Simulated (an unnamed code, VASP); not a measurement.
# Two plane-wave programs on Na

Contents of INCAR:

```
PREC     = Accurate       # precision mode
ENCUT    = 520            # plane-wave cutoff, eV
EDIFF    = 1E-7           # SCF threshold, eV
ISMEAR   = 0              # smearing method
SIGMA    = 0.15           # smearing width, eV
LREAL    = F              # projectors in reciprocal space
LASPH    = T              # aspherical terms in the spheres
NELM     = 100            # most SCF steps
ALGO     = Normal         # electronic algorithm
ISIF     = 2              # what is computed and relaxed
LWAVE    = F              # write WAVECAR
LCHARG   = T              # write CHGCAR
GGA      = PS             # functional
LELF     = T              # ELF
LVHAR    = T            
NBANDS   = 10             # bands
```

KPOINTS

```
regular mesh
0
Gamma
  16 16 16
```

POSCAR

```
Na
1.0
   -1.8946500000      1.8946500000      2.4815000000
    1.8946500000     -1.8946500000      2.4815000000
    1.8946500000      1.8946500000     -2.4815000000
Na
1
Direct
    0.0000000000      0.0000000000      0.0000000000
```

Input for the unnamed code:

```yaml
crystal:
  lattice:
    - [-1.89465, 1.89465, 2.4815]
    - [1.89465, -1.89465, 2.4815]
    - [1.89465, 1.89465, -2.4815]
  atoms:
    - { symbol: Na, position: [0.0, 0.0, 0.0] }
basis:
  ecutwfc: 520.0
kpoints:
  mp_grid: { grid: [16, 16, 16] }
hamiltonian:
  xc: pbesol
scf:
  occupations: { method: gaussian, width: 0.15 }
output:
  forces: true
  stress: true
  eigenvalues: true
```

Alike in both runs: task single point; functional PBEsol; k mesh 16 × 16 × 16; occupations gaussian, width 0.15 eV; no spin polarisation.

```csv
,VASP,unnamed code
version,VASP 6.6.1,unnamed code
potentials or method,"VASP PAW PBE potentials, release 64 (Na_pv)","scalar-relativistic, plane waves, PAW"
plane-wave cutoff (eV),520,520
valence electrons in the cell,7,9
```

|  | VASP | unnamed code | unnamed code less VASP |
| --- | --- | --- | --- |
| gap on the k mesh at the Fermi level (eV) | none | none | - |
| pressure (GPa) | 0.2 | 0.2 | 0.00 |

VASP's potentials were made for PBE, not for PBEsol. A gap of «none» marks a metal or a gap that the smearing closes. VASP's potentials hold 7 valence electrons a cell and the unnamed code's 9, so a difference there can come from the potentials and not from the codes.

How long it took:

- unnamed code: 7.2 s of wall time on 1 thread of an Arm Neoverse V1, started by `dft run input.yaml --threads 1 --pin off --max-ram 2048MiB --backend cpu --events-out ev --progress --plain --runs-dir out`.

Each run was timed once on a host shared with other jobs, which can slow it. A time includes anything else that the run computed. The unnamed code was a development build.
